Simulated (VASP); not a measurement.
## ZnSe: single point with PBE+D3(BJ)

ZnSe, a slab with vacuum:

```xyz
4
Lattice="4.0654 0.0000 0.0000 -2.0327 3.5207 0.0000 0.0000 0.0000 18.0125" Properties=species:S:1:pos:R:3 pbc="T T T"
Zn    0.0000    2.3472    4.7562
Zn    2.0327    1.9560    9.0625
Se    2.0327    1.1736    4.5000
Se    0.0000    3.1295    8.8062
```

This cell differs from its parent crystal: layers slid over each other.

| Property | Result |
| --- | --- |
| Program | VASP 6.6.1 |
| Task | single point |
| Functional | PBE |
| Dispersion | D3(BJ) |
| Potentials or basis | VASP PAW PBE potentials, release 64 (Zn, Se) |
| Cutoff | 400 eV |
| k mesh | 9 × 9 × 1 |
| Occupations | gaussian, width 0.05 eV |
| Spin | no spin polarisation |
| Dipole correction | yes |
| Further INCAR settings | ALGO = Normal; EDIFF = 1e-06; NBANDS = 26; NELMDL = -8 |

```
Largest force              : 0.106 eV/Å
Band gap on the k mesh     : 1.28 eV
Dispersion energy per atom : -0.177 eV
```

Forces on the atoms (eV/Å):
```
Zn   0.000  0.007  0.106
Zn   0.000  0.000 -0.064
Se   0.000  0.027  0.028
Se   0.000 -0.035 -0.071
```

Levels at points of the mesh, in eV from the valence-band top:
| k point | band 15 | band 16 | band 17 | band 18 | band 19 | band 20 | band 21 | band 22 |
| --- | --- | --- | --- | --- | --- | --- | --- | --- |
| (0.00, 0.00, 0.00) | -0.62 | -0.62 | 0.00 | 0.00 | 1.28 | 1.94 | 4.37 | 5.61 |

Wall time 8.8 min on 1 thread of Intel Xeon 8259CL (shared host), peak memory 0.36 GiB.

Caveat: the cell differs from its parent crystal (layers slid over each other).
